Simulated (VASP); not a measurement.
Write the native input for VASP 6.6.1 that does the following.

```yaml
Task: single point
Functional: PBE
Potentials_or_basis: VASP PAW PBE potentials, release 64 (Ga_d, Mn_pv)
Cutoff: 520 eV
k_mesh: 12 × 12 × 12
Occupations: gaussian, width 0.1 eV
Spin: collinear spin
Starting_moments: "[-0.15, -0.15, -0.11, 2.7] μB"
Fixed_moment: 1.88 μB
Dipole_correction: no
Further_INCAR_settings: ALGO = Fast; EDIFF = 1e-06; NBANDS = 38
```

The structure of MnGa3 lies in POSCAR:

```
MnGa3
1.0
    0.0000000000      3.2467030344      3.2467030344
    3.2467030344      0.0000000000      3.2467030344
    3.2467030344      3.2467030344      0.0000000000
Ga Mn
3 1
Direct
    0.2500000000      0.2500000000      0.2500000000
    0.7500000000      0.7500000000      0.7500000000
    0.5000000000      0.5000000000      0.5000000000
    0.0000000000      0.0000000000      0.0000000000
```

These files were run (other wordings do the same):

INCAR

```
SYSTEM = MnGa3
ALGO     = Fast           ! electronic algorithm
EDIFF    = 1E-6           ! SCF threshold, eV
ENCUT    = 520            ! plane-wave cutoff, eV
GGA      = PE             ! functional
ISIF     = 2              ! what is computed and relaxed
ISMEAR   = 0              ! smearing method
ISPIN    = 2              ! spin polarisation
LASPH    = .True.         ! aspherical terms in the spheres
LCHARG   = .True.         ! write CHGCAR
LELF     = .True.         ! ELF
LMAXMIX  = 4              ! l up to which the mixer works
LORBIT   = 11             ! projections on sites
LREAL    = .False.        ! projectors in reciprocal space
LVHAR    = .True.       
LWAVE    = .False.        ! write WAVECAR
MAGMOM   = -0.15 -0.15 -0.11 2.7 ! initial moments
NBANDS   = 38             ! bands
NELM     = 150            ! most SCF steps
NUPDOWN  = 1.88           ! fixed moment
PREC     = Accurate       ! precision mode
SIGMA    = 0.1            ! smearing width, eV
```

KPOINTS

```
k-points
0
Gamma
  12 12 12
  0 0 0
```

Potentials or basis: VASP PAW PBE potentials, release 64 (Ga_d, Mn_pv).

Command:

```bash
$ cat potpaw_PBE.64/Ga_d/POTCAR potpaw_PBE.64/Mn_pv/POTCAR > POTCAR
$ mpirun -np 1 vasp_std > vasp.out
```

Results of the run:

The pressure is -4.5 GPa. The net moment is 1.88 μB per cell and the site moments are Ga -0.14, -0.10 (each value once); Mn +2.43 μB. The valence electrons inside the program's atomic spheres are Ga 11.56, 11.55 (each value once); Mn 11.52.

Caveat: the cell stands under tension; the total moment is fixed, so each spin has its own Fermi level and the state may be an excited one.

It took 5.9 min on 1 thread of Intel(R) Xeon(R) Platinum 8488C (Sapphire Rapids), on a shared host, peak memory 0.43 GiB.
